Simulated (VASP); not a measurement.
Zr12O, 13 atoms in the cell. The cell holds a slab with vacuum, 13 atoms: a = 6.460 Å, b = 6.460 Å, c = 17.145 Å, α = 90.00°, β = 90.00°, γ = 60.00°. 

- Program: VASP 6.6.1
- Task: relaxation of the atoms
- Functional: PBE
- Potentials or basis: VASP PAW PBE potentials, release 64 (Zr_sv, O)
- Cutoff: 520 eV
- k mesh: 3 × 3 × 1
- Occupations: gaussian, width 0.15 eV
- Spin: no spin polarisation
- Dipole correction: no
- Atoms held fixed (from 0): [0, 1, 2, 3]
- Further INCAR settings: ALGO = Normal; EDIFF = 1e-07; IBRION = 2; EDIFFG = -0.03; NSW = 80

Potentials or basis: VASP PAW PBE potentials, release 64 (Zr_sv, O).

The run is started by

```bash
$ cat potpaw_PBE.64/Zr_sv/POTCAR potpaw_PBE.64/O/POTCAR > POTCAR
$ mpirun -np 4 vasp_std > vasp.out
```

Hardware: 4 MPI ranks on Intel(R) Xeon(R) Platinum 8488C (Sapphire Rapids), with other jobs on the host.

**Question.** Estimate the wall time of this run.

**Answer.** It took 74 min on 4 MPI ranks on Intel(R) Xeon(R) Platinum 8488C (Sapphire Rapids), with other jobs on the host, peak memory 0.49 GiB a rank. Counts: scf iterations 416, k points 5, ion steps 26.
